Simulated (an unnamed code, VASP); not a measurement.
One calculation of Te2Mo, two programs

```
Te Mo
1.0
     3.28613    0.00000    0.00000
     0.00000    3.28613    0.00000
     0.00000    0.00000    8.09527
Te Mo
2 1
Direct
  0.00000 0.00000 0.70744
  0.00000 0.00000 0.29256
  0.50000 0.50000 0.50000
```

Alike in both runs: task relaxation of cell and atoms; functional PBE; k mesh 14 × 14 × 6; occupations gaussian, width 0.1 eV; no spin polarisation.

```csv
,VASP,unnamed code
version,VASP 6.6.1,unnamed code
potentials or method,"VASP PAW PBE potentials, release 64 (Te, Mo_sv)","scalar-relativistic, plane waves, PAW"
plane-wave cutoff (eV),600,420
valence electrons in the cell,26,46
```

|  | VASP | unnamed code | unnamed code less VASP |
| --- | --- | --- | --- |
| gap on the k mesh at the Fermi level, each at its own relaxed structure (eV) | none | none | - |
| relaxed volume (Å³/atom) | 29.14 | 29.14 | 0.000 |
| relaxed length of the cell vector where the two differ most in proportion (Å) | 8.100 | 8.095 | -0.0044 |

A gap of «none» marks a metal or a gap that the smearing closes. VASP's potentials hold 26 valence electrons a cell and the unnamed code's 46, so a difference there can come from the potentials and not from the codes.

Spin-orbit coupling is off throughout.

Cost of the runs:

- unnamed code: 98 s of wall time on 1 thread of an AMD EPYC (Zen 3), started by `dft run input.yaml --threads 1 --pin off --max-ram 2560MiB --backend cpu --events-out ev --progress --plain --runs-dir out`.

Each time is that of a single run on a shared host, so it is rough. The unnamed code's time covers its whole relaxation, of 2 steps. The unnamed code was a development build. These times show the scale of the cost.
